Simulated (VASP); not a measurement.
GaSb:

```
Ga Sb
1.0
     0.00000    3.06000    3.06000
     3.06000    0.00000    3.06000
     3.06000    3.06000    0.00000
Ga Sb
1 1
Cartesian
  0.0000 0.0000 0.0000
  1.5300 1.5300 1.5300
```

```yaml
Program: VASP 6.6.1
Task: relaxation of cell and atoms
Functional: LDA
Potentials_or_basis: VASP PAW LDA potentials, release 64 (Ga_d, Sb)
Cutoff: 500 eV
k_mesh: 12 × 12 × 12
Occupations: gaussian, width 0.1 eV
Spin: no spin polarisation
```

At the start: pressure -1.6 GPa; volume 28.65 Å³/atom.

Task: Where does the relaxation end?

Result: Over 3 steps the energy falls by 4.6 meV/atom and the volume is 27.77 Å³/atom (-3.1 %); space group F-43m (No. 216, to 0.1 Å) before and after.

Step by step:
| step | energy change (eV) | largest force (eV/Å) | pressure (GPa) | volume (Å³) |
| --- | --- | --- | --- | --- |
| 1 | 0.0000 | 0.0000 | -1.63 | 57.31 |
| 2 | -0.0080 | 0.0000 | 0.64 | 54.92 |
| 3 | -0.0092 | 0.0000 | 0.00 | 55.54 |

Final structure:
```yaml
crystal:
  lattice:
    - [0.00000, 3.02827, 3.02827]
    - [3.02827, 0.00000, 3.02827]
    - [3.02827, 3.02827, 0.00000]
  atoms:
    - { symbol: Ga, position: [0.00000, 0.00000, 0.00000] }
    - { symbol: Sb, position: [0.25000, 0.25000, 0.25000] }
```

Run time: the LDA cell relaxation behind this (2 atoms in its input) needed 76 s of wall time on one MPI rank of Intel Xeon 8481C. Launch command: `mpirun -np 1 vasp_std > vasp.out`. The host was shared with other jobs, which can slow a run.
